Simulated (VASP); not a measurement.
# Ga3Bi2N3 (P4/mmm) in VASP: notebook

Ga3Bi2N3 is run at these levels: PBE; tasks: single point.

All numbers are computed with VASP 6.6.1; they aren't measurements. Logs are shortened: lines on timing, memory, paths and dates and some standing lists are left out, and cuts for length are marked.

## Step 1: The cell of the first run

The structure is tetragonal, space group P4/mmm (No. 123). The conventional cell has a = 4.736 Å, b = 4.736 Å, c = 10.726 Å, α = 90.00°, β = 90.00°, γ = 90.00°. Within 3.3 Å of Ga (site symmetry 4mm) lie 1 Ga at 2.50 Å and 1 Bi at 2.86 Å. Ga (site symmetry 4/mmm) has 2 Ga at 2.50 Å and 4 N at 3.35 Å within 3.4 Å. Within 3.1 Å of Bi (site symmetry 4/mmm) lie 4 N at 2.37 Å. Within 3.1 Å of Bi (site symmetry 4/mmm) lie 4 N at 2.37 Å and 2 Ga at 2.86 Å. Within 3.1 Å of N (site symmetry mmm) lie 4 Bi at 2.37 Å. Within 4.4 Å of N (site symmetry 4/mmm) lie 12 Ga at 3.35 to 4.18 Å.

The cell was built from a structure type or drawn by symmetry, and may not be a known phase.

## Step 2: Single point, PBE

The input, INCAR:

```
PREC     = Accurate       # precision mode
ENCUT    = 600            # plane-wave cutoff, eV
EDIFF    = 1E-6           # SCF threshold, eV
ISMEAR   = 0              # smearing method
SIGMA    = 0.15           # smearing width, eV
LREAL    = False          # projectors in reciprocal space
LASPH    = True           # aspherical terms in the spheres
NELM     = 120            # most SCF steps
ALGO     = Normal         # electronic algorithm
ISIF     = 2              # what is computed and relaxed
LWAVE    = False          # write WAVECAR
LCHARG   = False          # write CHGCAR
GGA      = PE             # functional
NBANDS   = 52             # bands
GGA_COMPAT= False
```

The input, KPOINTS:

```
regular mesh
0
Gamma
  3 3 2
```

The input, POSCAR:

```
Ga3Bi2N3
1.0
    4.7360819419      0.0000000000      0.0000000000
    0.0000000000      4.7360819419      0.0000000000
    0.0000000000      0.0000000000     10.7264983803
Ga Bi N
3 2 3
Direct
    0.5000000000      0.5000000000      0.7333539946
    0.5000000000      0.5000000000      0.2666460054
    0.5000000000      0.5000000000      0.5000000000
    0.0000000000      0.0000000000      0.0000000000
    0.5000000000      0.5000000000      0.0000000000
    0.5000000000      0.0000000000      0.0000000000
    0.0000000000      0.5000000000      0.0000000000
    0.0000000000      0.0000000000      0.5000000000
```

Potentials or basis: VASP PAW PBE potentials, release 64 (Ga_d, Bi_d, N).

Launch:

```console
> cat potpaw_PBE.64/Ga_d/POTCAR potpaw_PBE.64/Bi_d/POTCAR potpaw_PBE.64/N/POTCAR > POTCAR
> mpirun -np 1 vasp_std > vasp.out
```

OUTCAR:

```text
PREC = Accurate
   ENCUT = 600
   EDIFF = 1E-6
   ISMEAR = 0
   LREAL = False
   LASPH = True
   NELM = 120
   ISIF = 2
   GGA = PE

 ion  position               nearest neighbor table
   1  0.500  0.500  0.733-   3 2.50   5 2.86
   2  0.500  0.500  0.267-   3 2.50   5 2.86
   3  0.500  0.500  0.500-   1 2.50   2 2.50
   4  0.000  0.000  0.000-   6 2.37   7 2.37   7 2.37   6 2.37   5 3.35   5 3.35   5 3.35   5 3.35

   5  0.500  0.500  0.000-   6 2.37   7 2.37   6 2.37   7 2.37   1 2.86   2 2.86   4 3.35   4 3.35
                             4 3.35   4 3.35
   6  0.500  0.000  0.000-   4 2.37   5 2.37   5 2.37   4 2.37
   7  0.000  0.500  0.000-   4 2.37   5 2.37   4 2.37   5 2.37
   8  0.000  0.000  0.500-

  LATTYP: Found a simple tetragonal cell.
 ALAT       =     4.7360819419
 C/A-ratio  =     2.2648464515

  Lattice vectors:

 A1 = (   4.7360819419,   0.0000000000,   0.0000000000)
 A2 = (   0.0000000000,   4.7360819419,   0.0000000000)
 A3 = (   0.0000000000,   0.0000000000,  10.7264983803)

Analysis of symmetry for initial positions (statically):
=====================================================================
 Subroutine PRICEL returns:
 Original cell was already a primitive cell.

 Routine SETGRP: Setting up the symmetry group for a
 simple tetragonal supercell.

 Subroutine GETGRP returns: Found 16 space group operations
 (whereof 16 operations were pure point group operations)
 out of a pool of 16 trial point group operations.

The static configuration has the point symmetry D_4h.

Analysis of symmetry for dynamics (positions and initial velocities):
=====================================================================
 Subroutine PRICEL returns:
 Original cell was already a primitive cell.

 Routine SETGRP: Setting up the symmetry group for a
 simple tetragonal supercell.

 Subroutine GETGRP returns: Found 16 space group operations
 (whereof 16 operations were pure point group operations)
 out of a pool of 16 trial point group operations.

The dynamic configuration has the point symmetry D_4h.

 Subroutine INISYM returns: Found 16 space group operations
 (whereof 16 operations are pure point group operations),
 and found     1 'primitive' translations

----------------------------------------------------------------------------------------

                                     Primitive cell

  volume of cell :     240.6004

  direct lattice vectors                    reciprocal lattice vectors
     4.736081942  0.000000000  0.000000000     0.211144995  0.000000000  0.000000000
     0.000000000  4.736081942  0.000000000     0.000000000  0.211144995  0.000000000
     0.000000000  0.000000000 10.726498380     0.000000000  0.000000000  0.093227069

  length of vectors
     4.736081942  4.736081942 10.726498380     0.211144995  0.211144995  0.093227069

  position of ions in fractional coordinates (direct lattice)
     0.500000000  0.500000000  0.733353995
     0.500000000  0.500000000  0.266646005
     0.500000000  0.500000000  0.500000000
     0.000000000  0.000000000  0.000000000
     0.500000000  0.500000000  0.000000000
     0.500000000  0.000000000  0.000000000
     0.000000000  0.500000000  0.000000000
     0.000000000  0.000000000  0.500000000

  ion indices of the primitive-cell ions
   primitive index   ion index
                 1           1
                 2           2
                 3           3
                 4           4
                 5           5
                 6           6
                 7           7
                 8           8

----------------------------------------------------------------------------------------

 KPOINTS: regular mesh

Automatic generation of k-mesh.
 Grid dimensions read from file:
 generate k-points for:    3    3    2

 Generating k-lattice:

  Cartesian coordinates                     Fractional coordinates (reciprocal lattice)
     0.070381665  0.000000000  0.000000000     0.333333333  0.000000000  0.000000000
     0.000000000  0.070381665  0.000000000     0.000000000  0.333333333  0.000000000
     0.000000000  0.000000000  0.046613534     0.000000000  0.000000000  0.500000000

  Length of vectors
     0.070381665  0.070381665  0.046613534

  Shift w.r.t. Gamma in fractional coordinates (k-lattice)
     0.000000000  0.000000000  0.000000000

 Subroutine IBZKPT returns following result:
 ===========================================

 Found      6 irreducible k-points:

 Following reciprocal coordinates:
            Coordinates               Weight
  0.000000  0.000000  0.000000      1.000000
  0.333333  0.000000  0.000000      4.000000
  0.333333  0.333333  0.000000      4.000000
  0.000000  0.000000  0.500000      1.000000
  0.333333  0.000000  0.500000      4.000000
  0.333333  0.333333  0.500000      4.000000
   k-points           NKPTS =      6   k-points in BZ     NKDIM =      6   number of bands    NBANDS=     52
   number of dos      NEDOS =    301   number of ions     NIONS =      8
   total plane-waves  NPLWV = 144000
   dimension x,y,z NGX =    40 NGY =   40 NGZ =   90
   dimension x,y,z NGXF=    80 NGYF=   80 NGZF=  180
   ions per type =               3   2   3
   NGX,Y,Z   is equivalent  to a cutoff of  14.04, 14.04, 13.95 a.u.
   NGXF,Y,Z  is equivalent  to a cutoff of  28.08, 28.08, 27.90 a.u.
 SYSTEM =  unknown system
   PREC   = accura    normal or accurate (medium, high low for compatibility)
   ISTART =      0    job   : 0-new  1-cont  2-samecut
   ICHARG =      2    charge: 1-file 2-atom 10-const
   ISPIN  =      1    spin polarized calculation?
   LNONCOLLINEAR =      F non collinear calculations
   LSORBIT =      F    spin-orbit coupling
   LASPH  =      T    aspherical Exc in radial PAW
   ENCUT  =  600.0 eV  44.10 Ry    6.64 a.u.   9.46  9.46 21.42*2*pi/ulx,y,z
   NELM   =    120;   NELMIN=  2; NELMDL= -5     # of ELM steps
   EDIFF  = 0.1E-05   stopping-criterion for ELM
   LREAL  =      F    real-space projection
   EDIFFG = 0.1E-04   stopping-criterion for IOM
   NSW    =      0    number of steps for IOM
   IBRION =     -1    ionic relax: 0-MD 1-quasi-New 2-CG
   NFREE  =      0    steps in history (QN), initial steepest desc. (CG)
   ISIF   =      2    stress and relaxation
   ISYM   =      2    0-nonsym 1-usesym 2-fastsym
   POTIM  = 0.5000    time-step for ionic-motion
   TEBEG  =    0.0;   TEEND  =   0.0 temperature during run
   PSTRESS=    0.0 pullay stress
   NELECT =      84.0000    total number of electrons
   NUPDOWN=      -1.0000    fix difference up-down
   EMIN   =  10.00;   EMAX   =-10.00  energy-range for DOS
   EFERMI =   0.00;   METHOD = LEGACY
   ISMEAR =     0;   SIGMA  =   0.15  broadening in eV -4-tet -1-fermi 0-gaus
   EFERMI_NEDOS =   21; number of points for ismear=-14 and -15
   IALGO  =     38    algorithm
   IMIX   =      4    mixing-type and parameters
     AMIX     =   0.40;   BMIX     =  1.00
     AMIX_MAG =   1.60;   BMIX_MAG =  1.00
  volume/ion in A,a.u.               =      30.08       202.96
  Fermi-wavevector in a.u.,A,eV,Ry     =   1.152752  2.178385 18.079920  1.328837
  Thomas-Fermi vector in A             =   2.289401
   LORBIT       =      0    0 simple, 1 ext, 2 COOP (PROOUT), +10 PAW based schemes
   GGA     = PE    functional components
   LHFCALC =     F    Hartree Fock is set to
   AEXX    =    0.0000 exact exchange contribution
   IVDW    =     0    specifies the selected vdW correction
   LEPSILON=     F    determine dielectric tensor
   LRPA    =     F    only Hartree local field effects (RPA)
 non-spin polarized calculation
 Gauss-broadening in eV      SIGMA  =   0.15
  energy-cutoff  :      600.00
  volume of cell :      240.60
 maximum number of plane-waves:      8049
 NGX is ok and might be reduce to    40
   NGX = 19   NGY = 19   NGZ = 43

 number of electron      84.0000021 magnetization

 Free energy of the ion-electron system (eV)
  ---------------------------------------------------
  ext. energy  EPLUGINS =         0.00000000
  ---------------------------------------------------
  free energy    TOTEN  =       -28.72037290 eV

  energy without entropy =      -28.60118812  energy(sigma->0) =      -28.66078051

 E-fermi :   1.8038     XC(G=0):  -7.9315

 val. band max:        1.7713657530   @ k =   0.3333   0.3333   0.0000
 cond. band min:       2.0005373199   @ k =   0.3333   0.3333   0.5000
 fundamental gap:      0.2291715669
 Fermi energy:         1.8038329185

 k-point     1 :       0.0000    0.0000    0.0000
  band No.  band energies     occupation
      1     -21.0350      2.00000
      2     -20.9630      2.00000
      3     -20.9006      2.00000
      4     -20.8602      2.00000
      5     -20.8602      2.00000
      6     -20.8460      2.00000
[... 44 lines left out ...]
     51       6.4337      0.00000
     52       6.4337      0.00000

 k-point     2 :       0.3333    0.0000    0.0000
  band No.  band energies     occupation
      1     -20.9795      2.00000
      2     -20.8912      2.00000
      3     -20.8624      2.00000
      4     -20.8471      2.00000
      5     -20.8445      2.00000
      6     -20.8265      2.00000
[... 44 lines left out ...]
     51       6.2591      0.00000
     52       6.2964      0.00000

 k-point     3 :       0.3333    0.3333    0.0000
  band No.  band energies     occupation
      1     -20.9790      2.00000
      2     -20.9248      2.00000
      3     -20.8698      2.00000
      4     -20.8542      2.00000
      5     -20.8161      2.00000
      6     -20.8080      2.00000
[... 44 lines left out ...]
     51       5.8425      0.00000
     52       6.0508      0.00000

 k-point     4 :       0.0000    0.0000    0.5000
  band No.  band energies     occupation
      1     -21.0350      2.00000
      2     -20.9630      2.00000
      3     -20.9005      2.00000
      4     -20.8602      2.00000
      5     -20.8602      2.00000
      6     -20.8460      2.00000
[... 44 lines left out ...]
     51       6.2838      0.00000
     52       7.1358      0.00000

 k-point     5 :       0.3333    0.0000    0.5000
  band No.  band energies     occupation
      1     -20.9795      2.00000
      2     -20.8912      2.00000
      3     -20.8624      2.00000
      4     -20.8471      2.00000
      5     -20.8445      2.00000
      6     -20.8265      2.00000
[... 44 lines left out ...]
     51       6.1894      0.00000
     52       6.4854      0.00000

 k-point     6 :       0.3333    0.3333    0.5000
  band No.  band energies     occupation
      1     -20.9790      2.00000
      2     -20.9248      2.00000
      3     -20.8698      2.00000
      4     -20.8542      2.00000
      5     -20.8161      2.00000
      6     -20.8080      2.00000
[... 44 lines left out ...]
     51       5.5304      0.00000
     52       5.7331      0.00000

------------------------ aborting loop because EDIFF is reached ----------------------------------------

  FORCE on cell =-STRESS in cart. coord.  units (eV):
  Direction    XX          YY          ZZ          XY          YZ          ZX
  --------------------------------------------------------------------------------------
  -------------------------------------------------------------------------------------
  Total        0.0449312      0.0449312      0.0050278      0.0000000     -0.0000000     -0.0000000
  in kB        0.2992006      0.2992006      0.0334805      0.0000000     -0.0000000     -0.0000000
  external PRESSURE =       0.2106272 kB  Pullay stress =       0.0000000 kB

 VOLUME and BASIS-vectors are now :
 -----------------------------------------------------------------------------
  energy-cutoff  :      600.00
  volume of cell :      240.60
      direct lattice vectors                 reciprocal lattice vectors
     4.736081942  0.000000000  0.000000000     0.211144995  0.000000000  0.000000000
     0.000000000  4.736081942  0.000000000     0.000000000  0.211144995  0.000000000
     0.000000000  0.000000000 10.726498380     0.000000000  0.000000000  0.093227069

 POSITION                                       TOTAL-FORCE (eV/Angst)
 -----------------------------------------------------------------------------------
      2.36804      2.36804      7.86632         0.000000     -0.000000     -0.016178
      2.36804      2.36804      2.86018        -0.000000     -0.000000      0.016178
      2.36804      2.36804      5.36325         0.000000      0.000000      0.000000
      0.00000      0.00000      0.00000         0.000000      0.000000      0.000000
      2.36804      2.36804      0.00000         0.000000      0.000000      0.000000
      2.36804      0.00000      0.00000         0.000000      0.000000      0.000000
      0.00000      2.36804      0.00000         0.000000      0.000000      0.000000
      0.00000      0.00000      5.36325         0.000000      0.000000      0.000000
 -----------------------------------------------------------------------------------
    total drift:                               -0.000000      0.000000     -0.000000

  FREE ENERGIE OF THE ION-ELECTRON SYSTEM (eV)
  ---------------------------------------------------
  free  energy   TOTEN  =       -28.7203728977 eV

  energy  without entropy=      -28.6011881245  energy(sigma->0) =      -28.66078051
```

It took 5.3 min on 1 thread of Intel Xeon 8259CL, shared host; peak memory 0.42 GiB.

Results:

```yaml
Free_energy: -28.7204 eV
Pressure: 0.0 GPa
Largest_force: 0.016 eV/Å
```

Forces on the atoms (eV/Å):
```
Ga   0.000  0.000 -0.016
Ga   0.000  0.000  0.016
Ga   0.000  0.000  0.000
Bi   0.000  0.000  0.000
Bi   0.000  0.000  0.000
N    0.000  0.000  0.000
N    0.000  0.000  0.000
N    0.000  0.000  0.000
```

Caveat: the k points lie up to 0.44 Å⁻¹ apart; spin-orbit coupling is left out, which moves the levels of the heavy elements.

(Part 1 of 2 ends here.)
